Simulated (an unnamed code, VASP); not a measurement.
## Hg in VASP and in the unnamed code

```
Hg
1.0
     0.00000    3.14637    3.14637
     3.14637    0.00000    3.14637
     3.14637    3.14637    0.00000
Hg
2
Direct
  0.12500 0.12500 0.12500
  0.87500 0.87500 0.87500
```

Alike in both runs: task relaxation of cell and atoms; functional revPBE; k mesh 9 × 9 × 9; occupations fermi-dirac, width 0.1 eV; no spin polarisation.

|  | VASP | unnamed code |
| --- | --- | --- |
| version | VASP 6.6.1 | unnamed code |
| potentials or method | VASP PAW PBE potentials, release 64 (Hg), cutoff 500 eV | plane waves (420 eV) with PAW, scalar-relativistic |
| valence electrons in the cell | 24 | 40 |

|  | VASP | unnamed code | unnamed code less VASP |
| --- | --- | --- | --- |
| relaxed volume (Å³/atom) | 90.17 | 139.63 | +49.460 |
| relaxed length of the cell vector where the two differ most in proportion (Å) | 6.342 | 7.337 | +0.9951 |

VASP's potentials were made for PBE, not for revPBE. One of these differences is far larger than is usual between the two programs; its cause wasn't traced. VASP's potentials hold 24 valence electrons a cell and the unnamed code's 40, so a difference there can come from the potentials and not from the codes.

Spin-orbit coupling is off throughout. Noted on VASP's run: the volume moved by over 15 %.
